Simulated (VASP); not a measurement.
Write the native input for VASP 6.6.1 that does the following.

```
Task                   : single point
Functional             : PBE
Potentials or basis    : VASP PAW PBE potentials, release 64 (Si, B, Br)
Cutoff                 : 520 eV
k mesh                 : 12 × 12 × 4
Occupations            : gaussian, width 0.1 eV
Spin                   : no spin polarisation
Dipole correction      : no
Further INCAR settings : ALGO = Fast; EDIFF = 1e-07; NBANDS = 26
```

The structure of Si4BBr2 lies in POSCAR:

```
Si4BBr2
1.0
    3.6762355088      0.0000000000      0.0000000000
   -1.8381177544      3.1837133409      0.0000000000
    0.0000000000      0.0000000000     13.9510105075
Si B Br
4 1 2
Direct
    0.3333333333      0.6666666667      0.5628553438
    0.6666666667      0.3333333333      0.4371446562
    0.3333333333      0.6666666667      0.0239077046
    0.6666666667      0.3333333333      0.9760922954
    0.0000000000      0.0000000000      0.5000000000
    0.6666666667      0.3333333333      0.2760600769
    0.3333333333      0.6666666667      0.7239399231
```

One way to write it, as run:

INCAR

```
PREC     = Accurate       # precision mode
ENCUT    = 520            # plane-wave cutoff, eV
EDIFF    = 1E-7           # SCF threshold, eV
ISMEAR   = 0              # smearing method
SIGMA    = 0.1            # smearing width, eV
LREAL    = F              # projectors in reciprocal space
LASPH    = T              # aspherical terms in the spheres
NELM     = 100            # most SCF steps
ALGO     = Fast           # electronic algorithm
ISIF     = 2              # what is computed and relaxed
LWAVE    = F              # write WAVECAR
LCHARG   = F              # write CHGCAR
GGA      = PE             # functional
NBANDS   = 26             # bands
```

KPOINTS

```
Automatic mesh
0
Gamma
  12 12 4
```

Potentials or basis: VASP PAW PBE potentials, release 64 (Si, B, Br).

Command:

```sh
$ cat potpaw_PBE.64/Si/POTCAR potpaw_PBE.64/B/POTCAR potpaw_PBE.64/Br/POTCAR > POTCAR
$ mpirun -np 1 vasp_std > vasp.out
```

It gave:

| Item | Value |
| --- | --- |
| Pressure | 0.0 GPa |
| Largest force | 0.016 eV/Å |
| Band gap on the k mesh | zero (an odd number of electrons rules out a gap without spin polarisation) |

Caveat: an odd number of electrons without spin polarisation forces a metal; a magnetic or distorted state may lie lower.

Run time: 7.7 min on 1 thread of Intel(R) Xeon(R) Platinum 8259CL CPU @ 2.50GHz (Skylake/Cascade Lake), on a shared host, peak memory 0.44 GiB.
